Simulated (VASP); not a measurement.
Cu: single point with PBEsol

Cu:

```
CELL_PARAMETERS angstrom
2.38205 0.00000 0.00000
-1.19103 2.19459 0.00000
0.00000 0.00000 4.11257
ATOMIC_POSITIONS crystal
Cu 0.33333 0.66667 0.25000
Cu 0.66667 0.33333 0.75000
```

This cell differs from its parent crystal: strain -0.0600 x Voigt [1, 0, 0, 0, 0, 0].

```yaml
Program: VASP 6.6.1
Task: single point
Functional: PBEsol
Potentials_or_basis: VASP PAW PBE potentials, release 64 (Cu)
Cutoff: 520 eV
k_mesh: 24 × 24 × 12
Occupations: gaussian, width 0.15 eV
Spin: no spin polarisation
Dipole_correction: no
Further_INCAR_settings: ALGO = Fast; EDIFF = 1e-07; NBANDS = 18
```

The pressure is 11.3 GPa and the largest force is 0.124 eV/Å. The band gap on the k mesh is zero (bands 11 and 12 overlap by 6.38 eV).

Forces on the atoms (eV/Å):
```
Cu   0.000  0.124  0.000
Cu   0.000 -0.124  0.000
```

Stress tensor (GPa, compression positive):
```
19.16  0.00  0.00
 0.00  6.98  0.00
 0.00  0.00  7.71
```

Levels at points of the mesh, in eV from the Fermi level:
```
           k point  band 8  band 9  band 10  band 11  band 12  band 13  band 14  band 15
(0.00, 0.00, 0.00)   -2.69   -2.58    -1.89    -1.80    -1.57     3.87    21.29    23.62
(0.50, 0.00, 0.00)   -1.74   -1.68    -1.59     0.18     2.06     8.34     8.75    11.35
(0.00, 0.50, 0.00)   -1.73   -1.67    -1.63    -0.23     1.40     7.51     7.95    10.67
(0.00, 0.00, 0.50)   -3.07   -2.15    -2.15    -2.04    -2.04    12.56    12.56    22.40
(0.50, 0.00, 0.50)   -2.04   -1.61    -1.61     0.59     0.59     5.73     5.73    16.62
(0.00, 0.50, 0.50)   -2.13   -1.67    -1.67     0.00     0.00     4.82     4.82    17.52
```

Run time: 7.6 min on 1 thread of Intel(R) Xeon(R) 6975P-C (Granite Rapids), with other jobs on the host, peak memory 0.43 GiB.

Caveat: the cell differs from its parent crystal (strain -0.0600 x Voigt [1, 0, 0, 0, 0, 0]); the stress differs along the axes, from 7 to 19 GPa; the PAW data sets were made with another functional, which shifts forces and pressure a little.
